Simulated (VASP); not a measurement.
A run of VASP 6.6.1 is set up as follows.

File INCAR:

```
SYSTEM = SiRu
PREC = Accurate
ENCUT = 500
EDIFF = 1E-6
ISMEAR = 0
SIGMA = 0.1
LREAL = .FALSE.
LASPH = .TRUE.
NELM = 120
ALGO = Normal
ISIF = 2
LWAVE = .FALSE.
LCHARG = .FALSE.
GGA = RE
NBANDS = 16
GGA_COMPAT = .FALSE.
```

KPOINTS

```
Automatic mesh
0
G
  14 14 14
  0 0 0
```

File POSCAR:

```
SiRu
1.0
    3.1221514575      0.0000000000      0.0000000000
    0.0000000000      3.1221514575      0.0000000000
    0.0000000000      0.0000000000      3.1221514575
Si Ru
1 1
Direct
    0.5000000000      0.5000000000      0.5000000000
    0.0000000000      0.0000000000      0.0000000000
```

Potentials or basis: VASP PAW PBE potentials, release 64 (Si, Ru_pv).

Launch:

```console
$ cat potpaw_PBE.64/Si/POTCAR potpaw_PBE.64/Ru_pv/POTCAR > POTCAR
$ mpirun -np 1 vasp_std > vasp.out
```

**Question.** Estimate the pressure.

**Answer.** -28.4 GPa.

**Question.** Estimate the band gap on the k mesh.

**Answer.** Zero (band 9 reaches 10.76 eV, above the bottom of band 10 at 9.68 eV).

Caveat: the PAW data sets were made with another functional, which shifts forces and pressure a little.

The revPBE single point behind this (2 atoms in its input) took 11 s of wall time on one MPI rank of Intel Xeon 6975P-C (Granite Rapids). The host was shared with other jobs, which can slow a run.
